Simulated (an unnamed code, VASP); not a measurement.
# Al: VASP beside the unnamed code

File INCAR:

```
SYSTEM = Al
ALGO = Normal
EDIFF = 1E-7
EDIFFG = -0.01
ENCUT = 500
GGA = PS
GGA_COMPAT = .False.
IBRION = 2
ISIF = 3
ISMEAR = 0
LASPH = .True.
LCHARG = .False.
LREAL = .False.
LWAVE = .False.
NELM = 120
NELMIN = 4
NSW = 100
PREC = Accurate
SIGMA = 0.1
```

The input KPOINTS:

```
k-points
0
Gamma
  12 12 10
  0 0 0
```

POSCAR

```
Al
1.0
    2.1721059219     -4.0886310020      0.0000000000
    2.1721059219      4.0886310020      0.0000000000
    0.0000000000      0.0000000000      4.4583638218
Al
4
Direct
    0.1543877400      0.8456122600      0.0577008786
    0.6543877400      0.3456122600      0.4422991214
    0.8456122600      0.1543877400      0.9422991214
    0.3456122600      0.6543877400      0.5577008786
```

Input for the unnamed code:

```yaml
crystal:
  lattice:
    - [2.1721059219, -4.088631002, 0.0]
    - [2.1721059219, 4.088631002, 0.0]
    - [0.0, 0.0, 4.4583638218]
  atoms:
    - { symbol: Al, position: [0.15438774, 0.84561226, 0.0577008786] }
    - { symbol: Al, position: [0.65438774, 0.34561226, 0.4422991214] }
    - { symbol: Al, position: [0.84561226, 0.15438774, 0.9422991214] }
    - { symbol: Al, position: [0.34561226, 0.65438774, 0.5577008786] }
basis:
  ecutwfc: 420
kpoints:
  mp_grid: { grid: [12, 12, 10] }
hamiltonian:
  xc: pbesol
scf:
  occupations: { method: gaussian, width: 0.1 }
output:
  forces: true
  stress: true
  eigenvalues: true
relax:
  adjacent_minimum: "off"
  f_tol: 0.01
  max_steps: 80
  cell: { stress_tol: 0.05 }
```

Alike in both runs: task relaxation of cell and atoms; functional PBEsol; k mesh 12 × 12 × 10; occupations gaussian, width 0.1 eV; no spin polarisation.

|  | VASP | unnamed code |
| --- | --- | --- |
| version | VASP 6.6.1 | unnamed code |
| potentials or method | VASP PAW PBE potentials, release 64 (Al) | scalar-relativistic, plane waves, PAW |
| plane-wave cutoff (eV) | 500 | 420 |
| valence electrons in the cell | 12 | 12 |

The unnamed code gave:

```
gap on the k mesh at the Fermi level, each at its own relaxed structure (eV)  : none
relaxed volume (Å³/atom)                                                      : 20.01
relaxed length of the cell vector where the two differ most in proportion (Å) : 4.595
```

**Question.** Which values does VASP return?

**Answer.** gap on the k mesh at the Fermi level, each at its own relaxed structure (eV): none; relaxed volume (Å³/atom): 20.02; relaxed length of the cell vector where the two differ most in proportion (Å): 4.598.

VASP's potentials were made for PBE, not for PBEsol. A gap of «none» marks a metal or a gap that the smearing closes.
